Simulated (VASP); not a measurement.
Write the native input for VASP 6.6.1 that does the following.

- Task: single point
- Functional: PBEsol
- Potentials or basis: VASP PAW PBE potentials, release 64 (Ta_pv, As)
- Cutoff: 520 eV
- k mesh: 11 × 11 × 11
- Occupations: fermi-dirac, width 0.05 eV
- Spin: no spin polarisation
- Hubbard terms: Ta d U = 1.0 eV
- Dipole correction: no
- Further INCAR settings: ALGO = Normal; EDIFF = 1e-06; NBANDS = 24

The structure of TaAs lies in POSCAR:

```
TaAs
1.0
   -1.7218133622      1.7218133622      5.8679415361
    1.7218133622     -1.7218133622      5.8679415361
    1.7218133622      1.7218133622     -5.8679415361
Ta As
2 2
Direct
    0.4999673000      0.4999673000      0.0000000000
    0.2499673000      0.7499673000      0.5000000000
    0.0826321200      0.0826321200      0.0000000000
    0.8326321200      0.3326321200      0.5000000000
```

These files were run (other wordings do the same):

INCAR

```
PREC = Accurate
ENCUT = 520
EDIFF = 1E-6
ISMEAR = -1
SIGMA = 0.05
LREAL = F
LASPH = T
NELM = 150
ALGO = Normal
ISIF = 2
LWAVE = F
LCHARG = T
LMAXMIX = 4
LDAU = T
LDAUTYPE = 2
LDAUL = 2 -1
LDAUU = 1 0
LDAUJ = 0 0
LDAUPRINT = 1
GGA = PS
LELF = T
LVHAR = T
NBANDS = 24
```

KPOINTS

```
regular mesh
0
Gamma
  11 11 11
```

Potentials or basis: VASP PAW PBE potentials, release 64 (Ta_pv, As).

Launch:

```console
$ cat potpaw_PBE.64/Ta_pv/POTCAR potpaw_PBE.64/As/POTCAR > POTCAR
$ mpirun -np 1 vasp_std > vasp.out
```

Results of the run:

The pressure is -1.7 GPa. The largest force is 0.024 eV/Å and the band gap on the k mesh is zero (filled and empty bands touch).

Caveat: the PAW data sets were made with another functional, which shifts forces and pressure a little; spin-orbit coupling is left out, which moves the levels of the heavy elements; U without spin polarisation on a metal has little footing; the U is typed as a test and isn't derived for this compound.

It took 13 min on 1 thread of Oxide Virtual Turin-like Processor (shared host), peak memory 0.4 GiB.
